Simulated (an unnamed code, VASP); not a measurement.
## One calculation of BaTiO3, two programs

The input INCAR:

```
PREC = Accurate
ENCUT = 520
EDIFF = 1E-8
ISMEAR = -1
SIGMA = 0.03
LREAL = F
LASPH = T
NELM = 80
ALGO = Normal
ISIF = 2
LWAVE = F
LCHARG = F
GGA = PE
LEFG = T
NBANDS = 28
```

File KPOINTS:

```
regular mesh
0
Gamma
  7 7 7
```

POSCAR

```
BaTiO3
1.0
    3.9998000000      0.0199990000      0.0199990000
    0.0199990000      3.9998000000      0.0199990000
    0.0200900000      0.0200900000      4.0180000000
Ba Ti O
1 1 3
Direct
    0.0000000000      0.0000000000      0.0000000000
    0.5000000000      0.5000000000      0.5000000000
    0.5000000000      0.5000000000      0.0000000000
    0.5000000000      0.0000000000      0.5000000000
    0.0000000000      0.5000000000      0.5000000000
```

Input for the unnamed code:

```yaml
crystal:
  lattice:
    - [3.9998, 0.019999, 0.019999]
    - [0.019999, 3.9998, 0.019999]
    - [0.02009, 0.02009, 4.018]
  atoms:
    - { symbol: Ba, position: [0.0, 0.0, 0.0] }
    - { symbol: Ti, position: [0.5, 0.5, 0.5] }
    - { symbol: O, position: [0.5, 0.5, 0.0] }
    - { symbol: O, position: [0.5, 0.0, 0.5] }
    - { symbol: O, position: [0.0, 0.5, 0.5] }
kpoints:
  mp_grid: { grid: [7, 7, 7] }
scf:
  occupations: { method: fermi_dirac, width: 0.03 }
hamiltonian:
  xc: pbe
  pseudopotentials: { kind: all_electron, datasets: crystal }
output:
  forces: true
  stress: true
  eigenvalues: true
  efg: { contact_densities: true }
```

Change from the starting cell: equal xy, yz and zx shear strains of +1 %, crystal datasets.

Alike in both runs: task electric field gradients; functional PBE; k mesh 7 × 7 × 7; occupations fermi-dirac, width 0.03 eV; no spin polarisation.

|  | VASP | unnamed code |
| --- | --- | --- |
| version | VASP 6.6.1 | unnamed code |
| potentials or method | VASP PAW PBE potentials, release 64 (Ba_sv, Ti_sv, O), cutoff 520 eV | all-electron PAW with datasets made for the crystal, scalar-relativistic |

|  | VASP | unnamed code | unnamed code less VASP |
| --- | --- | --- | --- |
| gap on the k mesh at the Fermi level (eV) | 1.77 | 1.83 | +0.059 |
| pressure (GPa) | 3.5 | 1.7 | -1.76 |
| traceless stress, the component that is largest in VASP (GPa) | -1.25 | -1.21 | +0.038 |
| size of Vzz on the site where it differs most (V/Å²) | 13.4 | 12.4 | -1.01 |

The unnamed code ran all-electron here, and VASP with PAW potentials.

Neither program's run includes spin-orbit coupling.

Cost of the runs:

|  | unnamed code | VASP |
| --- | --- | --- |
| wall time | 18 s | not given |
| run on | 2 threads | 1 core |
| processor | Intel Xeon 6975P-C (Granite Rapids) | virtual AMD Turin |
| launch command | `dft run input.yaml --threads 2 --pin off --max-ram 6144MiB --backend cpu --events-out ev --progress --plain --runs-dir out` | `mpirun -np 1 vasp_std > vasp.out` |

Each time is that of a single run on a host shared with other jobs, which can slow it. A time includes anything else that the run computed. The unnamed code was a development build.
